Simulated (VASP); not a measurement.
# SrAg2B2 (C2/m) in VASP: a series of runs

SrAg2B2 is run at these levels: PBE; tasks: relaxation of cell and atoms, single point.

All numbers are computed with VASP 6.6.1; they aren't measurements. Logs are shortened: lines on timing, memory, paths and dates and some standing lists are left out, and cuts for length are marked.

## Step 1: The cell of the first run

Symmetry: C2/m, No. 12, monoclinic system. Conventional cell: a = 7.155 Å, b = 4.154 Å, c = 6.389 Å, α = 90.00°, β = 111.35°, γ = 90.00°. Within 4.2 Å of Sr (site symmetry 2/m) lie 6 B at 3.22 Å and 8 Ag at 3.27 to 3.70 Å and 6 Sr at 4.14 to 4.15 Å. Within 3.3 Å of Ag (site symmetry m) lie 6 B at 2.39 to 2.86 Å and 3 Ag at 2.79 to 2.81 Å and 3 Sr at 3.27 to 3.29 Å. B (site symmetry m) has 1 B at 1.63 Å within 2.2 Å.

The cell was generated, and may not be a known phase.

## Step 2: Relaxation of cell and atoms, PBE

INCAR reads:

```
SYSTEM = SrAg2B2
PREC     = Accurate       ! precision mode
ENCUT    = 600            ! plane-wave cutoff, eV
EDIFF    = 1E-6           ! SCF threshold, eV
ISMEAR   = 0              ! smearing method
SIGMA    = 0.1            ! smearing width, eV
LREAL    = .FALSE.        ! projectors in reciprocal space
LASPH    = .TRUE.         ! aspherical terms in the spheres
NELM     = 100            ! most SCF steps
ALGO     = Fast           ! electronic algorithm
ISIF     = 3              ! what is computed and relaxed
LWAVE    = .FALSE.        ! write WAVECAR
LCHARG   = .FALSE.        ! write CHGCAR
GGA      = PE             ! functional
IBRION   = 2              ! ionic algorithm
NSW      = 90             ! ionic steps
EDIFFG   = -0.04          ! ionic threshold
```

KPOINTS reads:

```
regular mesh
0
G
  6 6 4
  0 0 0
```

POSCAR reads:

```
SrAg2B2
1.0
    3.5776569985     -2.0771433940      0.0000000000
    3.5776569985      2.0771433940      0.0000000000
   -2.3262491831      0.0000000000      5.9500066402
Sr Ag B
1 2 2
Direct
    0.0000000000      0.0000000000      0.5000000000
    0.2076396272      0.2076396272      0.1214007873
    0.7923603728      0.7923603728      0.8785992127
    0.4524087154      0.4524087154      0.8628294787
    0.5475912846      0.5475912846      0.1371705213
```

Potentials or basis: VASP PAW PBE potentials, release 64 (Sr_sv, Ag, B).

Started as:

```console
$ cat potpaw_PBE.64/Sr_sv/POTCAR potpaw_PBE.64/Ag/POTCAR potpaw_PBE.64/B/POTCAR > POTCAR
$ mpirun -np 1 vasp_std > vasp.out
```

OUTCAR:

```text
SYSTEM = SrAg2B2
   PREC = Accurate
   ENCUT = 600
   EDIFF = 1E-6
   ISMEAR = 0
   LREAL = .FALSE.
   LASPH = .TRUE.
   NELM = 100
   ISIF = 3
   GGA = PE
   IBRION = 2
   NSW = 90
   EDIFFG = -0.04

 ion  position               nearest neighbor table
   1  0.000  0.000  0.500-   5 3.22   5 3.22   4 3.22   4 3.22   4 3.22   5 3.22   2 3.27   3 3.27
                             2 3.29   3 3.29   2 3.29   3 3.29   2 3.70   3 3.70
   2  0.208  0.208  0.121-   5 2.39   5 2.39   5 2.40   3 2.79   3 2.79   3 2.81   4 2.81   4 2.86
                             4 2.86   1 3.27   1 3.29   1 3.29   1 3.70
   3  0.792  0.792  0.879-   4 2.39   4 2.39   4 2.40   2 2.79   2 2.79   2 2.81   5 2.81   5 2.86
                             5 2.86   1 3.27   1 3.29   1 3.29   1 3.70
   4  0.452  0.452  0.863-   5 1.63   3 2.39   3 2.39   3 2.40   2 2.81   2 2.86   2 2.86   1 3.22
                             1 3.22   1 3.22
   5  0.548  0.548  0.137-   4 1.63   2 2.39   2 2.39   2 2.40   3 2.81   3 2.86   3 2.86   1 3.22
                             1 3.22   1 3.22

  LATTYP: Found a base centered monoclinic cell.
 ALAT       =     7.1553139970
 B/A-ratio  =     0.5805876290
 C/A-ratio  =     0.8928447707
 COS(beta)  =    -0.3641259055

  Lattice vectors:

 A1 = (   3.5776569985,  -2.0771433940,   0.0000000000)
 A2 = (   3.5776569985,   2.0771433940,   0.0000000000)
 A3 = (  -2.3262491831,   0.0000000000,   5.9500066402)

Analysis of symmetry for initial positions (statically):
=====================================================================
 Subroutine PRICEL returns:
 Original cell was already a primitive cell.

 Routine SETGRP: Setting up the symmetry group for a
 base centered monoclinic supercell.

 Subroutine GETGRP returns: Found  4 space group operations
 (whereof  4 operations were pure point group operations)
 out of a pool of  4 trial point group operations.

The static configuration has the point symmetry C_2h.

Analysis of symmetry for dynamics (positions and initial velocities):
=====================================================================
 Subroutine PRICEL returns:
 Original cell was already a primitive cell.

 Routine SETGRP: Setting up the symmetry group for a
 base centered monoclinic supercell.

 Subroutine GETGRP returns: Found  4 space group operations
 (whereof  4 operations were pure point group operations)
 out of a pool of  4 trial point group operations.

The dynamic configuration has the point symmetry C_2h.

 Subroutine INISYM returns: Found  4 space group operations
 (whereof  4 operations are pure point group operations),
 and found     1 'primitive' translations

----------------------------------------------------------------------------------------

                                     Primitive cell

  volume of cell :      88.4326

  direct lattice vectors                    reciprocal lattice vectors
     3.577656999 -2.077143394  0.000000000     0.139756271 -0.240715206  0.054639924
     3.577656999  2.077143394  0.000000000     0.139756271  0.240715206  0.054639924
    -2.326249183  0.000000000  5.950006640     0.000000000  0.000000000  0.168067039

  length of vectors
     4.136925704  4.136925704  6.388584685     0.283656741  0.283656741  0.168067039

  position of ions in fractional coordinates (direct lattice)
     1.000000000  1.000000000  0.500000000
     0.207639627  0.207639627  0.121400787
     0.792360373  0.792360373  0.878599213
     0.452408715  0.452408715  0.862829479
     0.547591285  0.547591285  0.137170521

  ion indices of the primitive-cell ions
   primitive index   ion index
                 1           1
                 2           2
                 3           3
                 4           4
                 5           5
[... 82 lines left out ...]
   PSTRESS=    0.0 pullay stress
   NELECT =      38.0000    total number of electrons
   NUPDOWN=      -1.0000    fix difference up-down
   EMIN   =  10.00;   EMAX   =-10.00  energy-range for DOS
   EFERMI =   0.00;   METHOD = LEGACY
   ISMEAR =     0;   SIGMA  =   0.10  broadening in eV -4-tet -1-fermi 0-gaus
   EFERMI_NEDOS =   21; number of points for ismear=-14 and -15
   IALGO  =     68    algorithm
   IMIX   =      4    mixing-type and parameters
     AMIX     =   0.40;   BMIX     =  1.00
     AMIX_MAG =   1.60;   BMIX_MAG =  1.00
  volume/ion in A,a.u.               =      17.69       119.35
  Fermi-wavevector in a.u.,A,eV,Ry     =   1.235374  2.334519 20.764520  1.526149
  Thomas-Fermi vector in A             =   2.370026
   LORBIT       =      0    0 simple, 1 ext, 2 COOP (PROOUT), +10 PAW based schemes
   GGA     = PE    functional components
   LHFCALC =     F    Hartree Fock is set to
   AEXX    =    0.0000 exact exchange contribution
   IVDW    =     0    specifies the selected vdW correction
   LEPSILON=     F    determine dielectric tensor
   LRPA    =     F    only Hartree local field effects (RPA)
 conjugate gradient relaxation of ions
 non-spin polarized calculation
 RMM-DIIS sequential band-by-band and
 Gauss-broadening in eV      SIGMA  =   0.10
  energy-cutoff  :      600.00
  volume of cell :       88.43
 maximum number of plane-waves:      2970
 NGX is ok and might be reduce to    36

--------------------------------------- Ionic step        1  -------------------------------------------

 number of electron      38.0000001 magnetization

 Free energy of the ion-electron system (eV)
  ---------------------------------------------------
  ext. energy  EPLUGINS =         0.00000000
  ---------------------------------------------------
  free energy    TOTEN  =       -18.89482234 eV

  energy without entropy =      -18.88438421  energy(sigma->0) =      -18.88960327

------------------------ aborting loop because EDIFF is reached ----------------------------------------

  FORCE on cell =-STRESS in cart. coord.  units (eV):
  Direction    XX          YY          ZZ          XY          YZ          ZX
  --------------------------------------------------------------------------------------
  -------------------------------------------------------------------------------------
  Total        0.0630461     -0.0561405      0.0846202      0.0000000      0.0000000     -0.1025178
  in kB        1.1422363     -1.0171242      1.5331051      0.0000000      0.0000000     -1.8573643
  external PRESSURE =       0.5527391 kB  Pullay stress =       0.0000000 kB

 VOLUME and BASIS-vectors are now :
 -----------------------------------------------------------------------------
  energy-cutoff  :      600.00
  volume of cell :       88.43
      direct lattice vectors                 reciprocal lattice vectors
     3.577656999 -2.077143394  0.000000000     0.139756271 -0.240715206  0.054639924
     3.577656999  2.077143394  0.000000000     0.139756271  0.240715206  0.054639924
    -2.326249183  0.000000000  5.950006640     0.000000000  0.000000000  0.168067039

 POSITION                                       TOTAL-FORCE (eV/Angst)
 -----------------------------------------------------------------------------------
     -1.16312      0.00000      2.97500         0.000000      0.000000      0.000000
      1.20332      0.00000      0.72234        -0.011180      0.000000     -0.045128
      3.62575      0.00000      5.22767         0.011180      0.000000      0.045128
      1.22997      0.00000      5.13384        -0.020883      0.000000      0.015909
      3.59909      0.00000      0.81617         0.020883      0.000000     -0.015909
 -----------------------------------------------------------------------------------
    total drift:                                0.000000      0.000000      0.000000

  FREE ENERGIE OF THE ION-ELECTRON SYSTEM (eV)
  ---------------------------------------------------
  free  energy   TOTEN  =       -18.8948223381 eV

  energy  without entropy=      -18.8843842084  energy(sigma->0) =      -18.88960327

--------------------------------------- Ionic step        2  -------------------------------------------

 number of electron      38.0000001 magnetization

 Free energy of the ion-electron system (eV)
  ---------------------------------------------------
  ext. energy  EPLUGINS =         0.00000000
  ---------------------------------------------------
  free energy    TOTEN  =       -18.89532046 eV

  energy without entropy =      -18.88489054  energy(sigma->0) =      -18.89010550

 E-fermi :   5.0994     XC(G=0): -10.4856

 val. band max:        5.0908881880   @ k =  -0.3333   0.3333   0.5000
 cond. band min:       5.1098263355   @ k =  -0.1667   0.5000   0.2500
 fundamental gap:      0.0189381475
 Fermi energy:         5.0993503719

 k-point     1 :       0.0000    0.0000    0.0000
  band No.  band energies     occupation
      1     -29.9152      2.00000
      2     -11.9989      2.00000
      3     -11.8683      2.00000
      4     -11.8635      2.00000
      5      -4.9113      2.00000
      6      -1.0509      2.00000
[... 613 lines left out ...]
     22       8.1561      0.00000
     23       8.9839      0.00000

 [... further k-points ...]

------------------------ aborting loop because EDIFF is reached ----------------------------------------

  FORCE on cell =-STRESS in cart. coord.  units (eV):
  Direction    XX          YY          ZZ          XY          YZ          ZX
  --------------------------------------------------------------------------------------
  -------------------------------------------------------------------------------------
  Total        0.0113583     -0.0475760      0.0292124      0.0000000      0.0000000     -0.0643713
  in kB        0.2056018     -0.8611988      0.5287891      0.0000000      0.0000000     -1.1652180
  external PRESSURE =      -0.0422693 kB  Pullay stress =       0.0000000 kB

 VOLUME and BASIS-vectors are now :
 -----------------------------------------------------------------------------
  energy-cutoff  :      600.00
  volume of cell :       88.51
      direct lattice vectors                 reciprocal lattice vectors
     3.579833294 -2.076018261 -0.003538825     0.139725415 -0.240845666  0.054733449
     3.579833294  2.076018261 -0.003538825     0.139725415  0.240845666  0.054733449
    -2.333549849  0.000000000  5.957165585     0.000166006  0.000000000  0.167930095

 POSITION                                       TOTAL-FORCE (eV/Angst)
 -----------------------------------------------------------------------------------
     -1.16677      0.00000      2.97858        -0.000000      0.000000      0.000000
      1.20280      0.00000      0.71956        -0.003542      0.000000     -0.031630
      3.62332      0.00000      5.23053         0.003542      0.000000      0.031630
      1.22463      0.00000      5.13759        -0.012534      0.000000      0.008667
      3.60149      0.00000      0.81250         0.012534      0.000000     -0.008667
 -----------------------------------------------------------------------------------
    total drift:                                0.000000      0.000000     -0.000000

  FREE ENERGIE OF THE ION-ELECTRON SYSTEM (eV)
  ---------------------------------------------------
  free  energy   TOTEN  =       -18.8953204647 eV

  energy  without entropy=      -18.8848905411  energy(sigma->0) =      -18.89010550

 reached required accuracy - stopping structural energy minimisation
```

Run time: 2 min. Hardware: 1 thread of AMD EPYC 9R45 (Zen 5), shared host; peak memory 0.31 GiB.

Results:

```yaml
Free_energy: -18.8953 eV
Relaxed_volume: 17.70 Å³/atom
Relaxed_cell: a = 4.138 Å, b = 4.138 Å, c = 6.398 Å, α = 108.44°, β = 108.44°, γ = 60.22°
Space_group_after_relaxing_to_0.1_Å: R-3m (No. 166)
Energy_gained_by_relaxing: 0.1 meV/atom
Ionic_steps: 2
Pressure_after_relaxing: 0.0 GPa
Largest_force_after_relaxing: 0.032 eV/Å
Band_gap_on_the_k_mesh: zero (bands 19 and 20 overlap by 2.31 eV)
```

Forces in eV/Å, atoms in the order of the input:
```
Sr   0.000  0.000  0.000
Ag  -0.004  0.000 -0.032
Ag   0.004  0.000  0.032
B   -0.013  0.000  0.009
B    0.013  0.000 -0.009
```

Step by step:
| step | energy change (eV) | largest force (eV/Å) | pressure (GPa) | volume (Å³) |
| --- | --- | --- | --- | --- |
| 1 | 0.0000 | 0.0465 | 0.06 | 88.43 |
| 2 | -0.0005 | 0.0318 | 0.00 | 88.51 |

Final structure:
```
Sr Ag B
1.0
     3.57983   -2.07602   -0.00354
     3.57983    2.07602   -0.00354
    -2.33355    0.00000    5.95717
Sr Ag B
1 2 2
Direct
  0.00000 0.00000 0.50000
  0.20745 0.20745 0.12103
  0.79255 0.79255 0.87897
  0.45231 0.45231 0.86296
  0.54769 0.54769 0.13704
```

Levels at points of the mesh, in eV from the Fermi level:
| k point | band 15 | band 16 | band 17 | band 18 | band 19 | band 20 | band 21 | band 22 | band 23 |
| --- | --- | --- | --- | --- | --- | --- | --- | --- | --- |
| (0.00, 0.00, 0.00) | -4.07 | -3.16 | -2.41 | 0.94 | 1.52 | 1.52 | 2.41 | 2.53 | 4.02 |
| (0.50, 0.00, 0.00) | -4.16 | -4.02 | -1.95 | -1.46 | -1.17 | 0.82 | 1.21 | 3.47 | 3.92 |
| (0.50, 0.50, 0.00) | -4.18 | -3.86 | -1.93 | -1.36 | -1.20 | -0.76 | 2.41 | 2.58 | 4.07 |
| (0.00, 0.00, 0.50) | -4.15 | -4.07 | -1.12 | 1.25 | 1.25 | 2.09 | 2.42 | 3.86 | 4.04 |
| (0.50, 0.00, 0.50) | -4.17 | -3.89 | -1.94 | -1.33 | -1.16 | -0.80 | 2.42 | 2.62 | 4.11 |
| (0.50, 0.50, 0.50) | -4.16 | -4.01 | -1.96 | -1.49 | -1.23 | 0.93 | 1.23 | 3.47 | 3.84 |

## Step 3: Single point, PBE

INCAR reads:

```
ALGO     = Fast           # electronic algorithm
EDIFF    = 1E-6           # SCF threshold, eV
ENCUT    = 520            # plane-wave cutoff, eV
GGA      = PE             # functional
ISIF     = 2              # what is computed and relaxed
ISMEAR   = 0              # smearing method
LASPH    = True           # aspherical terms in the spheres
LCHARG   = False          # write CHGCAR
LREAL    = False          # projectors in reciprocal space
LWAVE    = False          # write WAVECAR
NBANDS   = 27             # bands
NELM     = 60             # most SCF steps
PREC     = Accurate       # precision mode
SIGMA    = 0.1            # smearing width, eV
```

KPOINTS reads:

```
k-points
0
Gamma
  10 10 6
```

POSCAR reads:

```
SrAg2B2
1.0
    3.5661253182     -2.0668364148     -0.0139504108
    3.5661253182      2.0668364148     -0.0139504108
   -2.3419520510      0.0000000000      6.0033159033
Sr Ag B
1 2 2
Direct
    0.0000000000      0.0000000000      0.5000000000
    0.2077713156      0.2077713156      0.1216952549
    0.7922286844      0.7922286844      0.8783047451
    0.4524422244      0.4524422244      0.8632744471
    0.5475577756      0.5475577756      0.1367255529
```

Potentials or basis: VASP PAW PBE potentials, release 64 (Sr_sv, Ag, B).

Started as:

```console
$ cat potpaw_PBE.64/Sr_sv/POTCAR potpaw_PBE.64/Ag/POTCAR potpaw_PBE.64/B/POTCAR > POTCAR
$ mpirun -np 1 vasp_std > vasp.out
```

Run time: 4.1 min. Hardware: 1 thread of AMD EPYC 9R45 (Zen 5), shared host; peak memory 0.49 GiB.

It converged, with:

```yaml
Free_energy: -18.9013 eV
Pressure: 0.0 GPa
Largest_force: 0.016 eV/Å
Band_gap_on_the_k_mesh: zero (bands 19 and 20 overlap by 2.33 eV)
```

Forces in eV/Å, atoms in the order of the input:
```
Sr   0.000  0.000  0.000
Ag   0.000  0.000 -0.016
Ag   0.000  0.000  0.016
B    0.005  0.000 -0.001
B   -0.005  0.000  0.001
```

Levels at points of the mesh, in eV from the Fermi level:
```csv
k point,band 16,band 17,band 18,band 19,band 20,band 21,band 22,band 23
"(0.00, 0.00, 0.00)",-3.23,-2.48,0.93,1.50,1.51,2.42,2.51,3.95
"(0.50, 0.00, 0.00)",-4.10,-2.01,-1.48,-1.21,0.75,1.16,3.41,3.92
"(0.50, 0.50, 0.00)",-3.95,-1.97,-1.43,-1.22,-0.79,2.40,2.54,4.04
"(0.00, 0.00, 0.50)",-4.13,-1.20,1.24,1.25,2.11,2.30,3.84,3.99
"(0.50, 0.00, 0.50)",-3.97,-1.98,-1.40,-1.19,-0.83,2.41,2.57,4.05
"(0.50, 0.50, 0.50)",-4.09,-2.01,-1.51,-1.25,0.84,1.17,3.40,3.86
```
